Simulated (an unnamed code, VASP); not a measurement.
**TiO2 in VASP and in the unnamed code**

```xyz
12
Lattice="-3.7995 -3.7995 0.0000 -3.7995 3.7995 0.0000 1.8997 1.8997 -4.8488" Properties=species:S:1:pos:R:3 pbc="T T T"
Ti   -3.7995    0.0000    0.0000
Ti   -1.8997   -1.8997   -4.8488
Ti   -1.8997    3.7995   -2.4244
Ti   -1.8997    0.0000   -2.4244
O    -3.7995    0.0000   -2.0025
O     0.0000    0.0000   -2.0025
O    -1.8997    1.8997   -2.8463
O    -1.8997   -1.8997   -2.8463
O    -5.6992    0.0000   -0.4219
O    -1.8997    0.0000   -0.4219
O    -1.8997    3.7995   -4.4269
O    -1.8997    0.0000   -4.4269
```

Alike in both runs: functional PBE; k mesh 6 × 6 × 6; occupations gaussian, width 0.02 eV; no spin polarisation.

The unnamed code relaxed the structure, and its values are those at the end. VASP's run is a single point on that final structure, the one shown.

```csv
,VASP,unnamed code
version,VASP 6.6.1,unnamed code
potentials or method,"VASP PAW PBE potentials, release 64 (Ti_sv, O)","scalar-relativistic, plane waves, PAW"
plane-wave cutoff (eV),600,420
valence electrons in the cell,96,96
```

VASP gave:

```
gap on the k mesh at the Fermi level (eV) : 2.10
least direct gap on the mesh (eV)         : 2.16
pressure (GPa)                            : 0.4
rms of the force components (eV/Å)        : 0.008
```

Q: Which values does the unnamed code return?

A: gap on the k mesh at the Fermi level (eV): 2.13; least direct gap on the mesh (eV): 2.18; pressure (GPa): 0.0; rms of the force components (eV/Å): 0.000.

Time and hardware:

- unnamed code: 28 s of wall time on 2 threads of an Arm Neoverse V2, started by `dft run input.yaml --threads 2 --pin off --max-ram 5120MiB --backend cpu --events-out ev --progress --plain --runs-dir out`.

Each run was timed once on a shared host, so it is rough. The unnamed code's time covers its whole relaxation, of 2 steps. The unnamed code was a development build.
